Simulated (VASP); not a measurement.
# WSeS in VASP: notebook, part 2 of 3

VASP 6.6.1.

### Step 3. Single point, PBEsol

Input file INCAR:

```
SYSTEM = WSeS
ALGO = Normal ; DIPOL = 0.5 0.5 0.295
EDIFF = 1E-6 ; ENCUT = 400
GGA = PS ; GGA_COMPAT = .False.
IDIPOL = 3 ; ISIF = 2
ISMEAR = -1 ; LASPH = .True.
LCHARG = .True. ; LDIPOL = .True.
LELF = .True. ; LREAL = .False.
LVACPOTAV = .True. ; LVHAR = .True.
LWAVE = .False. ; NBANDS = 20
NELM = 120 ; NELMDL = -8
PREC = Accurate ; SIGMA = 0.5
```

Input file KPOINTS:

```
k-points
0
Gamma
  6 6 1
  0 0 0
```

Input file POSCAR:

```
WSeS
1.0
    3.2628297587      0.0000000000      0.0000000000
   -1.6314148794      2.8256934593      0.0000000000
    0.0000000000      0.0000000000     30.5333788144
W S Se
1 1 1
Direct
    0.0000000000      0.0000000000      0.2971836955
    0.3333333333      0.6666666667      0.3465573520
    0.6666666667      0.3333333333      0.2405371113
```

Potentials or basis: VASP PAW PBE potentials, release 64 (W_sv, S, Se).

Launch:

```console
$ cat potpaw_PBE.64/W_sv/POTCAR potpaw_PBE.64/S/POTCAR potpaw_PBE.64/Se/POTCAR > POTCAR
$ mpirun -np 1 vasp_std > vasp.out
```

OUTCAR:

```text
SYSTEM = WSeS
   EDIFF = 1E-6
   ENCUT = 400
   GGA = PS
   ISIF = 2
   ISMEAR = -1
   LASPH = .True.
   LREAL = .False.
   NELM = 120
   NELMDL = -8
   PREC = Accurate

 ion  position               nearest neighbor table
   1  0.000  0.000  0.297-   2 2.41   2 2.41   2 2.41   3 2.56   3 2.56   3 2.56
   2  0.333  0.667  0.347-   1 2.41   1 2.41   1 2.41
   3  0.667  0.333  0.241-   1 2.56   1 2.56   1 2.56

  LATTYP: Found a hexagonal cell.
 ALAT       =     3.2628297587
 C/A-ratio  =     9.3579441995

  Lattice vectors:

 A1 = (   3.2628297587,   0.0000000000,   0.0000000000)
 A2 = (  -1.6314148794,   2.8256934593,   0.0000000000)
 A3 = (   0.0000000000,   0.0000000000,  30.5333788144)

Analysis of symmetry for initial positions (statically):
=====================================================================
 Subroutine PRICEL returns:
 Original cell was already a primitive cell.

 Routine SETGRP: Setting up the symmetry group for a
 hexagonal supercell.

 Subroutine GETGRP returns: Found  6 space group operations
 (whereof  6 operations were pure point group operations)
 out of a pool of 24 trial point group operations.

The static configuration has the point symmetry C_3v.

Analysis of symmetry for dynamics (positions and initial velocities):
=====================================================================
 Subroutine PRICEL returns:
 Original cell was already a primitive cell.

 Routine SETGRP: Setting up the symmetry group for a
 hexagonal supercell.

 Subroutine GETGRP returns: Found  6 space group operations
 (whereof  6 operations were pure point group operations)
 out of a pool of 24 trial point group operations.

The dynamic configuration has the point symmetry C_3v.

 Subroutine INISYM returns: Found  6 space group operations
 (whereof  6 operations are pure point group operations),
 and found     1 'primitive' translations

----------------------------------------------------------------------------------------

                                     Primitive cell

  volume of cell :     281.5103

  direct lattice vectors                    reciprocal lattice vectors
     3.262829759  0.000000000  0.000000000     0.306482432  0.176947715  0.000000000
    -1.631414879  2.825693459  0.000000000     0.000000000  0.353895429  0.000000000
     0.000000000  0.000000000 30.533378814     0.000000000  0.000000000  0.032751043

  length of vectors
     3.262829759  3.262829759 30.533378814     0.353895429  0.353895429  0.032751043

  position of ions in fractional coordinates (direct lattice)
     0.000000000  0.000000000  0.297183696
     0.333333333  0.666666667  0.346557352
     0.666666667  0.333333333  0.240537111

  ion indices of the primitive-cell ions
   primitive index   ion index
                 1           1
                 2           2
                 3           3

----------------------------------------------------------------------------------------

 KPOINTS: k-points

Automatic generation of k-mesh.
 Grid dimensions read from file:
 generate k-points for:    6    6    1

 Generating k-lattice:

  Cartesian coordinates                     Fractional coordinates (reciprocal lattice)
     0.051080405  0.029491286  0.000000000     0.166666667  0.000000000  0.000000000
     0.000000000  0.058982572  0.000000000     0.000000000  0.166666667  0.000000000
     0.000000000  0.000000000  0.032751043     0.000000000  0.000000000  1.000000000

  Length of vectors
     0.058982572  0.058982572  0.032751043

  Shift w.r.t. Gamma in fractional coordinates (k-lattice)
     0.000000000  0.000000000  0.000000000

 Subroutine IBZKPT returns following result:
 ===========================================

 Found      7 irreducible k-points:

 Following reciprocal coordinates:
            Coordinates               Weight
  0.000000  0.000000  0.000000      1.000000
  0.166667  0.000000  0.000000      6.000000
  0.333333 -0.000000  0.000000      6.000000
  0.500000  0.000000  0.000000      3.000000
  0.166667  0.166667  0.000000      6.000000
  0.333333  0.166667  0.000000     12.000000
  0.333333  0.333333  0.000000      2.000000
   k-points           NKPTS =      7   k-points in BZ     NKDIM =      7   number of bands    NBANDS=     20
   number of dos      NEDOS =    301   number of ions     NIONS =      3
   total plane-waves  NPLWV = 115200
   dimension x,y,z NGX =    24 NGY =   24 NGZ =  200
   dimension x,y,z NGXF=    48 NGYF=   48 NGZF=  400
   ions per type =               1   1   1
   NGX,Y,Z   is equivalent  to a cutoff of  12.23, 12.23, 10.89 a.u.
   NGXF,Y,Z  is equivalent  to a cutoff of  24.46, 24.46, 21.78 a.u.
 SYSTEM =  WSeS
   PREC   = accura    normal or accurate (medium, high low for compatibility)
   ISTART =      0    job   : 0-new  1-cont  2-samecut
   ICHARG =      2    charge: 1-file 2-atom 10-const
   ISPIN  =      1    spin polarized calculation?
   LNONCOLLINEAR =      F non collinear calculations
   LSORBIT =      F    spin-orbit coupling
   LASPH  =      T    aspherical Exc in radial PAW
   ENCUT  =  400.0 eV  29.40 Ry    5.42 a.u.   5.32  5.32 49.79*2*pi/ulx,y,z
   NELM   =    120;   NELMIN=  2; NELMDL= -8     # of ELM steps
   EDIFF  = 0.1E-05   stopping-criterion for ELM
   LREAL  =      F    real-space projection
[... 7 lines left out ...]
   TEBEG  =    0.0;   TEEND  =   0.0 temperature during run
   PSTRESS=    0.0 pullay stress
   NELECT =      26.0000    total number of electrons
   NUPDOWN=      -1.0000    fix difference up-down
   EMIN   =  10.00;   EMAX   =-10.00  energy-range for DOS
   EFERMI =   0.00;   METHOD = LEGACY
   ISMEAR =    -1;   SIGMA  =   0.50  broadening in eV -4-tet -1-fermi 0-gaus
   EFERMI_NEDOS =   21; number of points for ismear=-14 and -15
   IALGO  =     38    algorithm
   IMIX   =      4    mixing-type and parameters
     AMIX     =   0.40;   BMIX     =  1.00
     AMIX_MAG =   1.60;   BMIX_MAG =  1.00
  volume/ion in A,a.u.               =      93.84       633.24
  Fermi-wavevector in a.u.,A,eV,Ry     =   0.740005  1.398406  7.450646  0.547607
  Thomas-Fermi vector in A             =   1.834303
   LORBIT       =      0    0 simple, 1 ext, 2 COOP (PROOUT), +10 PAW based schemes
   GGA     = PS    functional components
   LHFCALC =     F    Hartree Fock is set to
   AEXX    =    0.0000 exact exchange contribution
   IVDW    =     0    specifies the selected vdW correction
   LEPSILON=     F    determine dielectric tensor
   LRPA    =     F    only Hartree local field effects (RPA)
 non-spin polarized calculation
  energy-cutoff  :      400.00
  volume of cell :      281.51
 maximum number of plane-waves:      5163
 NGX is ok and might be reduce to    24
   NGX = 11   NGY = 11   NGZ = 99

 number of electron      26.0000000 magnetization

 dipolmoment           0.000000      0.000000      0.022141 electrons x Angstroem

 Free energy of the ion-electron system (eV)
  ---------------------------------------------------
  ext. energy  EPLUGINS =         0.00000000
  ---------------------------------------------------
  free energy    TOTEN  =       -23.94885008 eV

  energy without entropy =      -22.70347803  energy(sigma->0) =      -23.32616405

 E-fermi :  -2.4455     XC(G=0):  -2.6226

 val. band max:       -2.8960299059   @ k =   0.3333   0.1667   0.0000
 cond. band min:      -2.3990162689   @ k =   0.0000   0.0000   0.0000
 fundamental gap:      0.4970136369
 Fermi energy:        -2.4455372011

 k-point     1 :       0.0000    0.0000    0.0000
  band No.  band energies     occupation
      1     -77.0838      2.00000
      2     -41.2747      2.00000
      3     -41.2339      2.00000
      4     -41.2339      2.00000
      5     -17.7831      2.00000
      6     -16.4034      2.00000
[... 12 lines left out ...]
     19       2.1551      0.00020
     20       2.2775      0.00016

 k-point     2 :       0.1667    0.0000    0.0000
  band No.  band energies     occupation
      1     -77.0809      2.00000
      2     -41.2995      2.00000
      3     -41.2626      2.00000
      4     -41.2493      2.00000
      5     -17.3479      2.00000
      6     -16.2554      2.00000
[... 107 lines left out ...]
 k-point     7 :       0.3333    0.3333    0.0000
  band No.  band energies     occupation
      1     -77.0706      2.00000
      2     -41.4161      2.00000
      3     -41.4112      2.00000
      4     -41.2205      2.00000
      5     -15.4463      2.00000
      6     -15.4383      2.00000
[... 12 lines left out ...]
     19       5.3910      0.00000
     20       5.6900      0.00000

------------------------ aborting loop because EDIFF is reached ----------------------------------------

  FORCE on cell =-STRESS in cart. coord.  units (eV):
  Direction    XX          YY          ZZ          XY          YZ          ZX
  --------------------------------------------------------------------------------------
  -------------------------------------------------------------------------------------
  Total       -0.2192508     -0.2192508      0.4437694      0.0000000      0.0000000     -0.0000000
  in kB       -1.2478360     -1.2478360      2.5256525      0.0000000      0.0000000     -0.0000000
  external PRESSURE =       0.0099935 kB  Pullay stress =       0.0000000 kB

 VOLUME and BASIS-vectors are now :
 -----------------------------------------------------------------------------
  energy-cutoff  :      400.00
  volume of cell :      281.51
      direct lattice vectors                 reciprocal lattice vectors
     3.262829759  0.000000000  0.000000000     0.306482432  0.176947715  0.000000000
    -1.631414879  2.825693459  0.000000000     0.000000000  0.353895429  0.000000000
     0.000000000  0.000000000 30.533378814     0.000000000  0.000000000  0.032751043

 POSITION                                       TOTAL-FORCE (eV/Angst)
 -----------------------------------------------------------------------------------
      0.00000      0.00000      9.07402         0.000000     -0.000000      0.127660
     -0.00000      1.88380     10.58157         0.000000      0.000000      0.076893
      1.63141      0.94190      7.34441        -0.000000     -0.000000     -0.204553
 -----------------------------------------------------------------------------------
    total drift:                                0.000000      0.000000      0.000803

  FREE ENERGIE OF THE ION-ELECTRON SYSTEM (eV)
  ---------------------------------------------------
  free  energy   TOTEN  =       -23.9488500787 eV

  energy  without entropy=      -22.7034780283  energy(sigma->0) =      -23.32616405

 vacuum level on the upper side and lower side of the slab         2.605         2.170
```

stdout:

```text
POSCAR found type information on POSCAR W S Se
 POSCAR found :  3 types and       3 ions
 scaLAPACK will be used
 -----------------------------------------------------------------------------
|                                                                             |
[... 23 lines left out ...]
|     field-free region was found. Please increase the size of  your cell     |
|     in the dimension of the dipole correction to obtain accurate            |
|     workfunction values.                                                    |
|                                                                             |
 -----------------------------------------------------------------------------
```

It took 79 s on 1 thread of Intel Xeon 8481C, shared host; peak memory 0.33 GiB.

Results:

| Item | Value |
| --- | --- |
| Free energy | -23.9489 eV |
| Largest force | 0.205 eV/Å |
| Band gap on the k mesh | zero (bands 13 and 14 overlap by 0.63 eV) |

Forces on the atoms (eV/Å):
```
W    0.000  0.000  0.128
S    0.000  0.000  0.077
Se   0.000  0.000 -0.205
```

Levels at points of the mesh, in eV from the Fermi level:
| k point | band 11 | band 12 | band 13 | band 14 | band 15 | band 16 |
| --- | --- | --- | --- | --- | --- | --- |
| (0.00, 0.00, 0.00) | -0.68 | -0.62 | -0.62 | 0.05 | 0.05 | 3.69 |
| (0.50, 0.00, 0.00) | -3.04 | -1.93 | -1.55 | 1.67 | 2.22 | 3.76 |

Caveat: the k points lie up to 0.37 Å⁻¹ apart, too coarse for converged energies and pressures of a metal; so wide a smearing shifts energies and pressures; the PAW data sets were made with another functional, which shifts forces and pressure a little; spin-orbit coupling is left out, which moves the levels of the heavy elements.

[end of part 2 of 3]

The gap in the log of VASP goes by the Fermi energy; the results here count the filled bands.